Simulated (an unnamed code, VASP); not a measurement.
# One calculation of NaH, two programs

```xyz
4
Lattice="1.7630 1.0178 6.1057 -1.7630 1.0178 6.1057 0.0000 -2.0357 6.1057" Properties=species:S:1:pos:R:3 pbc="T T T"
Na    0.0000    0.0000    4.4326
Na    0.0000    0.0000    7.4430
H     0.0000    0.0000    0.2522
H     0.0000    0.0000    9.5895
```

Alike in both runs: functional PBE; k mesh 6 × 6 × 6; occupations gaussian, width 0.02 eV; no spin polarisation.

The unnamed code relaxed the structure, and its values are those at the end. VASP's run is a single point on that final structure, the one shown.

|  | VASP | unnamed code |
| --- | --- | --- |
| version | VASP 6.6.1 | unnamed code |
| potentials or method | VASP PAW PBE potentials, release 64 (Na_pv, H) | scalar-relativistic, plane waves, PAW |
| plane-wave cutoff (eV) | 520 | 420 |
| valence electrons in the cell | 16 | 20 |

|  | VASP | unnamed code | unnamed code less VASP |
| --- | --- | --- | --- |
| gap on the k mesh at the Fermi level (eV) | 3.26 | 3.26 | +0.003 |
| least direct gap on the mesh (eV) | 3.77 | 3.77 | +0.002 |
| pressure (GPa) | 0.0 | 0.0 | +0.03 |

VASP's potentials hold 16 valence electrons a cell and the unnamed code's 20, so a difference there can come from the potentials and not from the codes.

Run times:

- unnamed code: 3.8 s of wall time on 1 thread of an Intel Xeon 6975P-C (Granite Rapids), started by `dft run input.yaml --threads 1 --pin off --max-ram 3072MiB --backend cpu --events-out ev --progress --plain --runs-dir out`.

Each time is that of a single run on a host shared with other jobs, which can slow it. The unnamed code's time covers its whole relaxation, of 2 steps. The unnamed code was a development build.
